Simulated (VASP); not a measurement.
Runs of VASP 6.6.1 on RuAu. The structure is that of space group Pm-3m (No. 221), or close to it. The cells are those of the table. 

```csv
level,cell,k mesh,cutoff (eV),share of exact exchange,gap on the mesh (eV),pressure (GPa)
PBEsol-based global hybrid with 25 % exact exchange,"a = 3.102 Å, 2 atoms",4 × 4 × 4,520,0.25,none,0.0
r2SCANh,"a = 3.165 Å, 2 atoms",5 × 5 × 5,440,0.1,none,(b)
PBE0,"a = 3.131 Å, 2 atoms",4 × 4 × 4,520,0.25,none,-0.1
PBEsol-based global hybrid with 25 % exact exchange,"a = 3.165 Å, 2 atoms",4 × 4 × 4,520,0.25,none,(a)
PBE0,"a = 3.165 Å, 2 atoms",4 × 4 × 4,520,0.25,none,-7.1
```

Alike in all rows: task single point; potentials or basis VASP PAW PBE potentials, release 64 (Ru_pv, Au); no spin polarisation; smearing fermi-dirac 0.05 eV.

**Question.** Estimate the missing entries.

**Answer.** (a) -13.5; (b) -7.8.

Caveats: all runs use coarse meshes; the PAW data sets were made with another functional, which shifts forces and pressure a little; spin-orbit coupling is left out, which moves the levels of the heavy elements.

A k mesh can miss the band edges, and the runs leave out spin-orbit coupling on Au, Ru.

A gap of «none» marks levels without a gap at the run's occupations.

Cost: 5 timed runs behind this (inputs of 2 atoms) took 19 to 34 min of wall time each (median 24 min), on one MPI rank of AMD EPYC 7571 or virtual AMD Turin. Of these: r2SCANh single point, 20 min; PBE0 single point (2 runs), 24 to 34 min each. Launch command: `mpirun -np 1 vasp_std > vasp.out`. This isn't a like-for-like benchmark. The hosts were shared with other jobs, which can slow a run.
